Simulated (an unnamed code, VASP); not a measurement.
# Two plane-wave programs on Be3B2

```xyz
5
Lattice="3.2271 -1.8642 -0.0353 3.2271 1.8642 -0.0353 -0.8664 0.0000 3.2079" Properties=species:S:1:pos:R:3 pbc="T T T"
Be    2.7938    0.0000    1.5687
Be    0.7206    0.0000    2.5330
Be    4.8671    0.0000    0.6044
B     3.2271   -0.9521   -0.0353
B     3.2271    0.9521   -0.0353
```

Alike in both runs: functional PBE; k mesh 6 × 6 × 6; occupations gaussian, width 0.1 eV; no spin polarisation.

The unnamed code relaxed the structure, and its values are those at the end. VASP's run is a single point on that final structure, the one shown.

|  | VASP | unnamed code |
| --- | --- | --- |
| version | VASP 6.6.1 | unnamed code |
| potentials or method | VASP PAW PBE potentials, release 64 (Be, B) | scalar-relativistic, plane waves, PAW |
| plane-wave cutoff (eV) | 600 | 420 |
| valence electrons in the cell | 12 | 12 |

VASP gave:

| Property | Result |
| --- | --- |
| gap on the k mesh at the Fermi level (eV) | none |
| pressure (GPa) | 0.2 |
| rms of the force components (eV/Å) | 0.016 |

Question: What did the unnamed code give for the same quantities?

Answer: gap on the k mesh at the Fermi level (eV): none; pressure (GPa): 0.0; rms of the force components (eV/Å): 0.014.

A gap of «none» marks a metal or a gap that the smearing closes.

Run times:

|  | unnamed code | VASP |
| --- | --- | --- |
| wall time | 12 s | not given |
| run on | 1 thread | 1 core |
| processor | Arm Neoverse V1 | AMD EPYC 7R13 |
| launch command | `dft run input.yaml --threads 1 --pin off --max-ram 2560MiB --backend cpu --events-out ev --progress --plain --runs-dir out` | `mpirun -np 1 vasp_std > vasp.out` |

Each time is that of a single run on a host shared with other jobs, which can slow it. The unnamed code's time covers its whole relaxation, of 5 steps. The unnamed code was a development build.
